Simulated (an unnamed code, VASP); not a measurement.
One calculation of ZrN, two programs

File INCAR:

```
ALGO = Normal ; EDIFF = 1E-6
ENCUT = 600 ; GGA_COMPAT = F
ISIF = 2 ; ISMEAR = 0
LASPH = T ; LCHARG = F
LREAL = F ; LWAVE = F
NBANDS = 16 ; NELM = 120
PREC = Accurate ; SIGMA = 0.1
```

The input KPOINTS:

```
k-points
0
Gamma
  16 16 16
```

Contents of POSCAR:

```
ZrN
1.0
    0.0000000000      2.3196127227      2.3196127227
    2.3196127227      0.0000000000      2.3196127227
    2.3196127227      2.3196127227      0.0000000000
Zr N
1 1
Direct
    0.0000000000      0.0000000000      0.0000000000
    0.5000000000      0.5000000000      0.5000000000
```

Input for the unnamed code:

```yaml
crystal:
  lattice:
    - [0.0, 2.3196127227, 2.3196127227]
    - [2.3196127227, 0.0, 2.3196127227]
    - [2.3196127227, 2.3196127227, 0.0]
  atoms:
    - { symbol: Zr, position: [0.0, 0.0, 0.0] }
    - { symbol: "N", position: [0.5, 0.5, 0.5] }
basis:
  ecutwfc: 420
kpoints:
  mp_grid: { grid: [16, 16, 16] }
hamiltonian:
  xc: lda
scf:
  occupations: { method: gaussian, width: 0.1 }
output:
  forces: true
  stress: true
  eigenvalues: true
  populations: true
```

Change from the starting cell: strained.

Alike in both runs: task single point; functional LDA; k mesh 16 × 16 × 16; occupations gaussian, width 0.1 eV; no spin polarisation.

|  | VASP | unnamed code |
| --- | --- | --- |
| version | VASP 6.6.1 | unnamed code |
| potentials or method | VASP PAW LDA potentials, release 64 (Zr_sv, N) | scalar-relativistic, plane waves, PAW |
| plane-wave cutoff (eV) | 600 | 420 |
| valence electrons in the cell | 17 | 17 |

VASP gave:

```
gap on the k mesh at the Fermi level (eV) : none
pressure (GPa)                            : -17.6
```

What did the unnamed code give for the same quantities?

gap on the k mesh at the Fermi level (eV): none; pressure (GPa): -18.1.

LDA's correlation is that of Perdew and Zunger in VASP and of Perdew and Wang (1992) in the unnamed code. A gap of «none» marks a metal or a gap that the smearing closes.
